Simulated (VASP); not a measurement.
Crystal: Be7Br.

```xyz
8
Lattice="0.0000 3.7216 3.7216 3.7216 0.0000 3.7216 3.7216 3.7216 0.0000" Properties=species:S:1:pos:R:3 pbc="T T T"
Be    0.0000    1.8608    1.8608
Be    3.7216    1.8608    1.8608
Be    1.8608    0.0000    1.8608
Be    1.8608    3.7216    1.8608
Be    1.8608    1.8608    0.0000
Be    1.8608    1.8608    3.7216
Be    3.7216    3.7216    3.7216
Br    0.0000    0.0000    0.0000
```

The cell was generated, and may not be a known phase.

| Property | Result |
| --- | --- |
| Program | VASP 6.6.1 |
| Task | relaxation of cell and atoms |
| Functional | PBE |
| Potentials or basis | VASP PAW PBE potentials, release 64 (Be, Br) |
| Cutoff | 600 eV |
| k mesh | 4 × 4 × 4 |
| Occupations | gaussian, width 0.1 eV |
| Spin | no spin polarisation |

At the start: pressure -12.0 GPa; volume 12.89 Å³/atom.

**Question.** How do energy, volume and symmetry change on relaxing?

**Answer.** Over 3 steps the energy falls by 100.4 meV/atom and the volume is 10.65 Å³/atom (-17.4 %); space group Fm-3m (No. 225, to 0.1 Å) before and after.

Step by step:
| step | energy change (eV) | largest force (eV/Å) | pressure (GPa) | volume (Å³) |
| --- | --- | --- | --- | --- |
| 1 | 0.0000 | 0.0000 | -11.99 | 103.09 |
| 2 | -0.7398 | 0.0000 | -4.26 | 89.35 |
| 3 | -0.8034 | 0.0000 | -0.48 | 85.19 |

Final structure:
```cif
data_structure
_symmetry_space_group_name_H-M 'P 1'
_symmetry_Int_Tables_number 1
_cell_length_a 4.9389
_cell_length_b 4.9389
_cell_length_c 4.9389
_cell_angle_alpha 60.000
_cell_angle_beta 60.000
_cell_angle_gamma 60.000
_cell_volume 85.19
loop_
_atom_site_label
_atom_site_type_symbol
_atom_site_fract_x
_atom_site_fract_y
_atom_site_fract_z
_atom_site_occupancy
Be1 Be 0.50000 0.00000 0.00000 1
Be2 Be 0.00000 0.50000 0.50000 1
Be3 Be 0.00000 0.50000 0.00000 1
Be4 Be 0.50000 0.00000 0.50000 1
Be5 Be 0.00000 0.00000 0.50000 1
Be6 Be 0.50000 0.50000 0.00000 1
Be7 Be 0.50000 0.50000 0.50000 1
Br1 Br 0.00000 0.00000 0.00000 1
```

Caveat: the k points lie up to 0.39 Å⁻¹ apart in the final cell, too coarse for converged energies and pressures of a metal; the volume moved by over 15 % at a fixed basis, so the end points are rough.

The PBE cell relaxation behind this (8 atoms in its input) needed 81 s on one MPI rank of Intel Xeon Platinum 8259CL (Skylake/Cascade Lake). Launch command: `mpirun -np 1 vasp_std > vasp.out`. The host was shared with other jobs, which can slow a run.
